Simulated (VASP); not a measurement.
# Pt (Fm-3m) in VASP: single point with LDA

Aim: the single point of Pt with LDA.

Everything below comes from runs of VASP 6.6.1. Logs are shortened: lines on timing, memory, paths and dates and some standing lists are left out, and cuts for length are marked.

### Step 1. The cell of the first run

It takes space group Fm-3m (No. 225, cubic). The conventional cell has a = 3.894 Å, b = 3.894 Å, c = 3.894 Å, α = 90.00°, β = 90.00°, γ = 90.00°. Within 3.6 Å of Pt (site symmetry m-3m) lie 12 Pt at 2.75 Å.

### Step 2. Single point, LDA

INCAR reads:

```
SYSTEM = Pt
  ALGO = Normal
  EDIFF = 1E-6
  ENCUT = 500
  GGA = CA
  GGA_COMPAT = .False.
  ISIF = 2
  ISMEAR = 0
  LASPH = .True.
  LCHARG = .False.
  LREAL = .False.
  LWAVE = .False.
  NBANDS = 11
  NELM = 120
  PREC = Accurate
  SIGMA = 0.1
```

KPOINTS reads:

```
k-points
0
Gamma
  18 18 18
  0 0 0
```

POSCAR reads:

```
Pt
1.0
    0.0000000000      1.9467946765      1.9467946765
    1.9467946765      0.0000000000      1.9467946765
    1.9467946765      1.9467946765      0.0000000000
Pt
1
Direct
    0.0000000000      0.0000000000      0.0000000000
```

Potentials or basis: VASP PAW LDA potentials, release 64 (Pt).

Started as:

```
cat potpaw_LDA.64/Pt/POTCAR > POTCAR
mpirun -np 1 vasp_std > vasp.out
```

OUTCAR:

```text
SYSTEM = Pt
   EDIFF = 1E-6
   ENCUT = 500
   GGA = CA
   ISIF = 2
   ISMEAR = 0
   LASPH = .True.
   LREAL = .False.
   NELM = 120
   PREC = Accurate

 ion  position               nearest neighbor table
   1  0.000  0.000  0.000-

  LATTYP: Found a face centered cubic cell.
 ALAT       =     3.8935893530

  Lattice vectors:

 A1 = (   0.0000000000,   1.9467946765,   1.9467946765)
 A2 = (   1.9467946765,   0.0000000000,   1.9467946765)
 A3 = (   1.9467946765,   1.9467946765,   0.0000000000)

Analysis of symmetry for initial positions (statically):
=====================================================================
 Subroutine PRICEL returns:
 Original cell was already a primitive cell.

 Routine SETGRP: Setting up the symmetry group for a
 face centered cubic supercell.

 Subroutine GETGRP returns: Found 48 space group operations
 (whereof 48 operations were pure point group operations)
 out of a pool of 48 trial point group operations.

The static configuration has the point symmetry O_h .

Analysis of symmetry for dynamics (positions and initial velocities):
=====================================================================
 Subroutine PRICEL returns:
 Original cell was already a primitive cell.

 Routine SETGRP: Setting up the symmetry group for a
 face centered cubic supercell.

 Subroutine GETGRP returns: Found 48 space group operations
 (whereof 48 operations were pure point group operations)
 out of a pool of 48 trial point group operations.

The dynamic configuration has the point symmetry O_h .

 Subroutine INISYM returns: Found 48 space group operations
 (whereof 48 operations are pure point group operations),
 and found     1 'primitive' translations

----------------------------------------------------------------------------------------

                                     Primitive cell

  volume of cell :      14.7567

  direct lattice vectors                    reciprocal lattice vectors
     0.000000000  1.946794676  1.946794676    -0.256832426  0.256832426  0.256832426
     1.946794676  0.000000000  1.946794676     0.256832426 -0.256832426  0.256832426
     1.946794676  1.946794676  0.000000000     0.256832426  0.256832426 -0.256832426

  length of vectors
     2.753183435  2.753183435  2.753183435     0.444846811  0.444846811  0.444846811

  position of ions in fractional coordinates (direct lattice)
     0.000000000  0.000000000  0.000000000

  ion indices of the primitive-cell ions
   primitive index   ion index
                 1           1

----------------------------------------------------------------------------------------

 KPOINTS: k-points

Automatic generation of k-mesh.
 Grid dimensions read from file:
 generate k-points for:   18   18   18

 Generating k-lattice:

  Cartesian coordinates                     Fractional coordinates (reciprocal lattice)
    -0.014268468  0.014268468  0.014268468     0.055555556  0.000000000  0.000000000
     0.014268468 -0.014268468  0.014268468     0.000000000  0.055555556  0.000000000
     0.014268468  0.014268468 -0.014268468     0.000000000  0.000000000  0.055555556

  Length of vectors
     0.024713712  0.024713712  0.024713712

  Shift w.r.t. Gamma in fractional coordinates (k-lattice)
     0.000000000  0.000000000  0.000000000

 Subroutine IBZKPT returns following result:
 ===========================================

 Found    195 irreducible k-points:

 Following reciprocal coordinates:
            Coordinates               Weight
  0.000000  0.000000  0.000000      1.000000
  0.055556  0.000000  0.000000      8.000000
  0.111111  0.000000  0.000000      8.000000
  0.166667  0.000000  0.000000      8.000000
  0.222222  0.000000  0.000000      8.000000
  0.277778  0.000000  0.000000      8.000000
[... 16 lines left out ...]
 -0.277778  0.055556  0.000000     24.000000
 -0.222222  0.055556  0.000000     24.000000
 [... further k-points ...]
   k-points           NKPTS =    195   k-points in BZ     NKDIM =    195   number of bands    NBANDS=     11
   number of dos      NEDOS =    301   number of ions     NIONS =      1
   total plane-waves  NPLWV =   8000
   dimension x,y,z NGX =    20 NGY =   20 NGZ =   20
   dimension x,y,z NGXF=    40 NGYF=   40 NGZF=   40
   ions per type =               1
   NGX,Y,Z   is equivalent  to a cutoff of  12.08, 12.08, 12.08 a.u.
   NGXF,Y,Z  is equivalent  to a cutoff of  24.15, 24.15, 24.15 a.u.
 SYSTEM =  Pt
   PREC   = accura    normal or accurate (medium, high low for compatibility)
   ISTART =      0    job   : 0-new  1-cont  2-samecut
   ICHARG =      2    charge: 1-file 2-atom 10-const
   ISPIN  =      1    spin polarized calculation?
   LNONCOLLINEAR =      F non collinear calculations
   LSORBIT =      F    spin-orbit coupling
   LASPH  =      T    aspherical Exc in radial PAW
   ENCUT  =  500.0 eV  36.75 Ry    6.06 a.u.   5.02  5.02  5.02*2*pi/ulx,y,z
   NELM   =    120;   NELMIN=  2; NELMDL= -5     # of ELM steps
   EDIFF  = 0.1E-05   stopping-criterion for ELM
   LREAL  =      F    real-space projection
   EDIFFG = 0.1E-04   stopping-criterion for IOM
   NSW    =      0    number of steps for IOM
   IBRION =     -1    ionic relax: 0-MD 1-quasi-New 2-CG
   NFREE  =      0    steps in history (QN), initial steepest desc. (CG)
   ISIF   =      2    stress and relaxation
   ISYM   =      2    0-nonsym 1-usesym 2-fastsym
   POTIM  = 0.5000    time-step for ionic-motion
   TEBEG  =    0.0;   TEEND  =   0.0 temperature during run
   PSTRESS=    0.0 pullay stress
   NELECT =      10.0000    total number of electrons
   NUPDOWN=      -1.0000    fix difference up-down
   EMIN   =  10.00;   EMAX   =-10.00  energy-range for DOS
   EFERMI =   0.00;   METHOD = LEGACY
   ISMEAR =     0;   SIGMA  =   0.10  broadening in eV -4-tet -1-fermi 0-gaus
   EFERMI_NEDOS =   21; number of points for ismear=-14 and -15
   IALGO  =     38    algorithm
   IMIX   =      4    mixing-type and parameters
     AMIX     =   0.40;   BMIX     =  1.00
     AMIX_MAG =   1.60;   BMIX_MAG =  1.00
  volume/ion in A,a.u.               =      14.76        99.58
  Fermi-wavevector in a.u.,A,eV,Ry     =   1.437953  2.717337 28.132885  2.067709
  Thomas-Fermi vector in A             =   2.556974
   LORBIT       =      0    0 simple, 1 ext, 2 COOP (PROOUT), +10 PAW based schemes
   GGA     = CA    functional components
   LHFCALC =     F    Hartree Fock is set to
   AEXX    =    0.0000 exact exchange contribution
   IVDW    =     0    specifies the selected vdW correction
   LEPSILON=     F    determine dielectric tensor
   LRPA    =     F    only Hartree local field effects (RPA)
 non-spin polarized calculation
 Gauss-broadening in eV      SIGMA  =   0.10
  energy-cutoff  :      500.00
  volume of cell :       14.76
 maximum number of plane-waves:       388
   NGX =  9   NGY =  9   NGZ =  9

 number of electron      10.0000000 magnetization

 Free energy of the ion-electron system (eV)
  ---------------------------------------------------
  ext. energy  EPLUGINS =         0.00000000
  ---------------------------------------------------
  free energy    TOTEN  =        -7.50697719 eV

  energy without entropy =       -7.49667056  energy(sigma->0) =       -7.50182387

 E-fermi :  11.5712     XC(G=0): -13.8141

 val. band max:       11.5664806903   @ k =  -0.3333   0.3889   0.1111
 cond. band min:      11.5823483212   @ k =   0.3889   0.2222   0.0000
 fundamental gap:      0.0158676309
 Fermi energy:        11.5711584553

 k-point     1 :       0.0000    0.0000    0.0000
  band No.  band energies     occupation
      1       1.0761      2.00000
      2       7.6115      2.00000
      3       7.6115      2.00000
      4       7.6115      2.00000
      5       9.8828      2.00000
      6       9.8828      2.00000
      7      26.1251      0.00000
      8      31.1701      0.00000
      9      31.1701      0.00000
     10      31.1701      0.00000
     11      36.7037      0.00000

 k-point     2 :       0.0556    0.0000    0.0000
  band No.  band energies     occupation
      1       1.2035      2.00000
      2       7.5529      2.00000
      3       7.6631      2.00000
      4       7.6631      2.00000
      5       9.8527      2.00000
      6       9.8527      2.00000
      7      26.3287      0.00000
      8      30.5118      0.00000
      9      31.3700      0.00000
     10      31.3700      0.00000
     11      37.4480      0.00000

 k-point     3 :       0.1111    0.0000    0.0000
  band No.  band energies     occupation
      1       1.5738      2.00000
      2       7.4029      2.00000
      3       7.7986      2.00000
      4       7.7986      2.00000
      5       9.7881      2.00000
      6       9.7881      2.00000
      7      26.8856      0.00000
      8      29.1243      0.00000
      9      31.9524      0.00000
     10      31.9524      0.00000
     11      38.3543      0.00000

 k-point     4 :       0.1667    0.0000    0.0000
  band No.  band energies     occupation
      1       2.1454      2.00000
      2       7.2364      2.00000
      3       7.9522      2.00000
      4       7.9522      2.00000
      5       9.7684      2.00000
      6       9.7684      2.00000
      7      27.5422      0.00000
      8      27.6025      0.00000
      9      32.8615      0.00000
     10      32.8615      0.00000
     11      36.7739      0.00000
[... 239 lines left out ...]
 k-point    22 :      -0.3333    0.0556    0.0000
  band No.  band energies     occupation
      1       3.9966      2.00000
      2       7.7210      2.00000
      3       7.8391      2.00000
      4       8.2787      2.00000
      5      10.5854      2.00000
      6      11.3621      1.99688
      7      21.3983      0.00000
      8      26.8668      0.00000
      9      31.3580      0.00000
     10      33.3280      0.00000
     11      36.5340      0.00000

 k-point    23 :      -0.2778    0.0556    0.0000
  band No.  band energies     occupation
      1       3.7120      2.00000
      2       7.4473      2.00000
      3       7.9125      2.00000
      4       7.9887      2.00000
      5      10.0705      2.00000
      6      10.8374      2.00000
      7      23.4554      0.00000
      8      27.6273      0.00000
      9      32.3291      0.00000
     10      34.8715      0.00000
     11      35.1991      0.00000

 k-point    24 :      -0.2222    0.0556    0.0000
  band No.  band energies     occupation
      1       3.1568      2.00000
      2       7.1052      2.00000
      3       8.0238      2.00000
      4       8.0929      2.00000
      5       9.6677      2.00000
      6      10.3800      2.00000
      7      25.3590      0.00000
      8      28.1627      0.00000
      9      32.8162      0.00000
     10      34.1766      0.00000
     11      35.4387      0.00000

 [... further k-points ...]

------------------------ aborting loop because EDIFF is reached ----------------------------------------

  FORCE on cell =-STRESS in cart. coord.  units (eV):
  Direction    XX          YY          ZZ          XY          YZ          ZX
  --------------------------------------------------------------------------------------
  -------------------------------------------------------------------------------------
  Total        0.0750084      0.0750084      0.0750084     -0.0000000      0.0000000      0.0000000
  in kB        8.1438573      8.1438573      8.1438573     -0.0000000      0.0000000      0.0000000
  external PRESSURE =       8.1438573 kB  Pullay stress =       0.0000000 kB

 VOLUME and BASIS-vectors are now :
 -----------------------------------------------------------------------------
  energy-cutoff  :      500.00
  volume of cell :       14.76
      direct lattice vectors                 reciprocal lattice vectors
     0.000000000  1.946794676  1.946794676    -0.256832426  0.256832426  0.256832426
     1.946794676  0.000000000  1.946794676     0.256832426 -0.256832426  0.256832426
     1.946794676  1.946794676  0.000000000     0.256832426  0.256832426 -0.256832426

 POSITION                                       TOTAL-FORCE (eV/Angst)
 -----------------------------------------------------------------------------------
      0.00000      0.00000      0.00000         0.000000      0.000000      0.000000
 -----------------------------------------------------------------------------------
    total drift:                                0.000000     -0.000000     -0.000000

  FREE ENERGIE OF THE ION-ELECTRON SYSTEM (eV)
  ---------------------------------------------------
  free  energy   TOTEN  =        -7.5069771894 eV

  energy  without entropy=       -7.4966705556  energy(sigma->0) =       -7.50182387
```

Wall time 20 s (1 thread of Intel Xeon 8481C, shared host); peak memory 0.14 GiB.

Results:

```
Free energy            : -7.5070 eV
Pressure               : 0.8 GPa
Band gap on the k mesh : zero (bands 5 and 6 overlap by 2.32 eV)
```

Caveat: spin-orbit coupling is left out, which moves the levels of the heavy elements.
